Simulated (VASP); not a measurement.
# Tl (R-3m) in VASP: further runs, part 2 of 2

VASP 6.6.1.

## 4. Relaxation of cell and atoms, PBE

The input, INCAR:

```
ALGO     = Normal         # electronic algorithm
EDIFF    = 1E-7           # SCF threshold, eV
EDIFFG   = -0.04          # ionic threshold
ENCUT    = 600            # plane-wave cutoff, eV
GGA      = PE             # functional
IBRION   = 2              # ionic algorithm
ISIF     = 3              # what is computed and relaxed
ISMEAR   = 0              # smearing method
LASPH    = True           # aspherical terms in the spheres
LCHARG   = False          # write CHGCAR
LREAL    = False          # projectors in reciprocal space
LWAVE    = False          # write WAVECAR
NELM     = 80             # most SCF steps
NSW      = 90             # ionic steps
PREC     = Accurate       # precision mode
SIGMA    = 0.1            # smearing width, eV
```

The input, KPOINTS:

```
k-points
0
Gamma
  6 6 6
```

The input, POSCAR:

```
Tl
1.0
    2.1378857486      1.2343089125      3.9644528031
   -2.1378857486      1.2343089125      3.9644528031
    0.0000000000     -2.4686178249      3.9644528031
Tl
2
Direct
    0.2275400000      0.2275400000      0.2275400000
    0.7724600000      0.7724600000      0.7724600000
```

Potentials or basis: VASP PAW PBE potentials, release 64 (Tl_d).

On the command line:

```
$ cat potpaw_PBE.64/Tl_d/POTCAR > POTCAR
$ mpirun -np 1 vasp_std > vasp.out
```

OUTCAR:

```text
EDIFF = 1E-7
   EDIFFG = -0.04
   ENCUT = 600
   GGA = PE
   IBRION = 2
   ISIF = 3
   ISMEAR = 0
   LASPH = True
   LREAL = False
   NELM = 80
   NSW = 90
   PREC = Accurate

 ion  position               nearest neighbor table
   1  0.228  0.228  0.228-   2 2.86   2 2.86   2 2.86   2 3.53   2 3.53   2 3.53
   2  0.772  0.772  0.772-   1 2.86   1 2.86   1 2.86   1 3.53   1 3.53   1 3.53

  LATTYP: Found a trigonal (rhomboedric) cell.
 ALAT       =     4.6702205508
 COS(alpha) =     0.5808936906

  Lattice vectors:

 A1 = (   2.1378857486,   1.2343089125,   3.9644528031)
 A2 = (  -2.1378857486,   1.2343089125,   3.9644528031)
 A3 = (   0.0000000000,  -2.4686178249,   3.9644528031)

Analysis of symmetry for initial positions (statically):
[... 183 lines left out ...]
  Total        2.7820081      2.7820081      1.3483263      0.0000000      0.0000000      0.0000000
  in kB       71.0110789     71.0110789     34.4161841      0.0000000      0.0000000      0.0000000
  external PRESSURE =      58.8127806 kB  Pullay stress =       0.0000000 kB
[... 1058 lines left out ...]
      6      -4.7688      2.00000
[... 9 lines left out ...]
     16      11.1686      0.00000
     17      11.7146      0.00000

 [... further k-points ...]

[... ionic steps 4 to 28 ...]

--------------------------------------- Ionic step       29  -------------------------------------------

 number of electron      26.0000004 magnetization

------------------------ aborting loop because EDIFF is reached ----------------------------------------
[... 67 lines left out ...]
--------------------------------------- Ionic step       31  -------------------------------------------

 number of electron      25.9999997 magnetization

 Free energy of the ion-electron system (eV)
  ---------------------------------------------------
  ext. energy  EPLUGINS =         0.00000000
  ---------------------------------------------------
  free energy    TOTEN  =        -4.41862165 eV

  energy without entropy =       -4.41103543  energy(sigma->0) =       -4.41482854

 E-fermi :   5.7751     XC(G=0):  -9.7613

 val. band max:        5.7024401886   @ k =   0.3333   0.1667  -0.0000
 cond. band min:       5.7861063990   @ k =  -0.3333   0.3333   0.0000
 fundamental gap:      0.0836662105
 Fermi energy:         5.7750901677
[... 509 lines left out ...]
  FREE ENERGIE OF THE ION-ELECTRON SYSTEM (eV)
  ---------------------------------------------------
  free  energy   TOTEN  =        -4.4186216542 eV

  energy  without entropy=       -4.4110354342  energy(sigma->0) =       -4.41482854

 reached required accuracy - stopping structural energy minimisation
```

CONTCAR:

```text
Tl
   1.00000000000000
     1.8208436086915716    1.0512645476787112    5.4288409719478601
    -1.8208436086915716    1.0512645476787112    5.4288409719478601
    -0.0000000000000000   -2.1025290952350999    5.4288409719362321
  Tl
     2
Direct
     0.2499219114937959    0.2499219114937959    0.2499219114937999
     0.7500780885062042    0.7500780885062042    0.7500780885062001

  0.00000000E+00  0.00000000E+00  0.00000000E+00
  0.00000000E+00  0.00000000E+00  0.00000000E+00
```

Run time: 6.1 min. Hardware: 1 thread of Intel Xeon 6975P-C (Granite Rapids), shared host; peak memory 0.26 GiB.

What came out:

| Item | Value |
| --- | --- |
| Free energy | -4.4186 eV |
| Relaxed volume | 31.18 Å³/atom |
| Relaxed cell | a = 5.822 Å, b = 5.822 Å, c = 5.822 Å, α = 36.45°, β = 36.45°, γ = 36.45° |
| Space group after relaxing (to 0.1 Å) | R-3m (No. 166) |
| Energy gained by relaxing | 369.9 meV/atom |
| Ionic steps | 31 |
| Pressure after relaxing | 0.0 GPa |
| Largest force after relaxing | 0.007 eV/Å |
| Band gap on the k mesh | zero (bands 13 and 14 overlap by 5.57 eV) |

Forces in eV/Å, atoms in the order of the input:
```
Tl   0.000  0.000  0.007
Tl   0.000  0.000 -0.007
```

The path:
```tsv
step	energy change (eV)	largest force (eV/Å)	pressure (GPa)	volume (Å³)
1	0.0000	1.6566	5.88	62.77
2	-0.3421	0.6818	-0.45	73.80
3	-0.3516	0.5403	-1.28	76.91
4	-0.3517	0.5594	-1.16	76.45
5	-0.4044	0.5392	-1.01	74.30
6	-0.5005	0.1870	0.20	68.09
7	-0.5016	0.0748	0.61	66.87
8	-0.5021	0.1147	0.46	67.29
9	-0.5151	0.0201	0.11	68.16
10	-0.5183	0.1295	-0.10	68.86
11	-0.5282	0.1057	-0.04	68.69
12	-0.5596	0.0087	-0.18	67.94
13	-0.6212	0.2479	0.14	65.49
14	-0.6084	0.6482	3.42	57.42
15	-0.6895	0.5046	0.74	61.98
16	-0.6751	0.5356	1.67	59.88
17	-0.6886	0.5027	1.09	60.99
18	-0.6921	0.4790	0.96	61.12
19	-0.6952	0.4459	0.76	61.40
20	-0.6953	0.4374	0.73	61.47
21	-0.6993	0.4189	0.60	61.66
22	-0.7096	0.3653	0.27	62.22
23	-0.7232	0.2644	-0.29	63.34
24	-0.7257	0.0656	-1.13	65.58
25	-0.7284	0.1571	-0.82	64.59
26	-0.7345	0.1067	-0.55	63.84
27	-0.7382	0.0043	0.03	62.49
28	-0.7383	0.0173	-0.09	62.73
29	-0.7383	0.0138	-0.06	62.69
30	-0.7389	0.0120	-0.04	62.61
31	-0.7398	0.0067	0.03	62.35
```

Final structure:
```yaml
crystal:
  lattice:
    - [1.82084, 1.05126, 5.42884]
    - [-1.82084, 1.05126, 5.42884]
    - [0.00000, -2.10253, 5.42884]
  atoms:
    - { symbol: Tl, position: [0.24992, 0.24992, 0.24992] }
    - { symbol: Tl, position: [0.75008, 0.75008, 0.75008] }
```

Caveat: a cell axis changed by over 15 % at a fixed basis, so the end point is rough; spin-orbit coupling is left out, which moves the levels of the heavy elements.

## 5. Summary

```csv
task,cell,cutoff (eV),gap on the mesh (eV),pressure (GPa),largest force (eV/Å)
single point,"a = 4.670 Å, angles 54.5°, 2 atoms, atomic positions A",520,none,5.8,1.66
single point,"a = 5.876 Å, angles 35.8°, 2 atoms, atomic positions B",520,none,0.1,-
relaxation of cell and atoms,"relaxed from a = 4.670 Å, angles 54.5°, 2 atoms, atomic positions A",600,none,0.0,0.01
```

Alike in all rows: level PBE; potentials or basis VASP PAW PBE potentials, release 64 (Tl_d); no spin polarisation; k mesh 6 × 6 × 6; smearing gaussian 0.1 eV.

Caveats: spin-orbit coupling is left out, which moves the levels of the heavy elements; the cell stands under pressure (at least some runs); forces of over 1 eV/Å act on the atoms, so gaps and moduli don't describe the material at rest (at least some runs); a cell axis changed by over 15 % at a fixed basis, so the end point is rough (at least some runs).

Total energies depend on the potentials used, so only differences within one code and one set of settings carry meaning.

The gap in the log of VASP goes by the Fermi energy; the results here count the filled bands.